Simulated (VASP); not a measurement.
Here is a VASP 6.6.1 calculation.

The input INCAR:

```
PREC = Accurate
ENCUT = 520
EDIFF = 1E-6
ISMEAR = -1
SIGMA = 0.02
LREAL = Auto
LASPH = T
NELM = 60
ALGO = Normal
ISIF = 2
LWAVE = F
LCHARG = F
GGA = PE
NBANDS = 89
LUSENCCL = F
```

Contents of KPOINTS:

```
Automatic mesh
0
Gamma
  4 4 4
```

File POSCAR:

```
Cs3CdBr5
1.0
   -4.9351780769      4.9351780769      8.0920737719
    4.9351780769     -4.9351780769      8.0920737719
    4.9351780769      4.9351780769     -8.0920737719
Cs Cd Br
6 2 10
Direct
    0.1614448916      0.6614448916      0.8228897832
    0.8385551084      0.3385551084      0.1771102168
    0.6614448916      0.8385551084      0.5000000000
    0.3385551084      0.1614448916      0.5000000000
    0.7500000000      0.7500000000      0.0000000000
    0.2500000000      0.2500000000      0.0000000000
    0.2500000000      0.7500000000      0.5000000000
    0.7500000000      0.2500000000      0.5000000000
    0.7984495794      0.2984495794      0.7958651797
    0.5025843997      1.0025843997      0.2041348203
    0.2984495794      0.5025843997      0.5000000000
    1.0025843997      0.7984495794      0.5000000000
    0.2015504206      0.7015504206      0.2041348203
    0.4974156003     -0.0025843997      0.7958651797
    0.7015504206      0.4974156003      0.5000000000
   -0.0025843997      0.2015504206      0.5000000000
    0.0000000000      0.0000000000      0.0000000000
    0.5000000000      0.5000000000      0.0000000000
```

Potentials or basis: VASP PAW PBE potentials, release 64 (Cs_sv, Cd, Br).

Run with:

```bash
$ cat potpaw_PBE.64/Cs_sv/POTCAR potpaw_PBE.64/Cd/POTCAR potpaw_PBE.64/Br/POTCAR > POTCAR
$ mpirun -np 1 vasp_std > vasp.out
```

(1) What does it give for the band gap on the k mesh?

(2) Predict the pressure.

(3) Estimate the largest force.

Answers

(1) 3.05 eV (least direct gap 3.07 eV).

(2) 0.1 GPa.

(3) 0.038 eV/Å.

Caveat: spin-orbit coupling is left out, which moves the levels of the heavy elements.

Time and hardware: the PBE single point behind this (18 atoms in its input) needed 3.8 min on one NVIDIA H100 GPU, with one MPI rank of AMD EPYC 7R13 (Zen 3). The host and GPU were shared, so the time is rough.
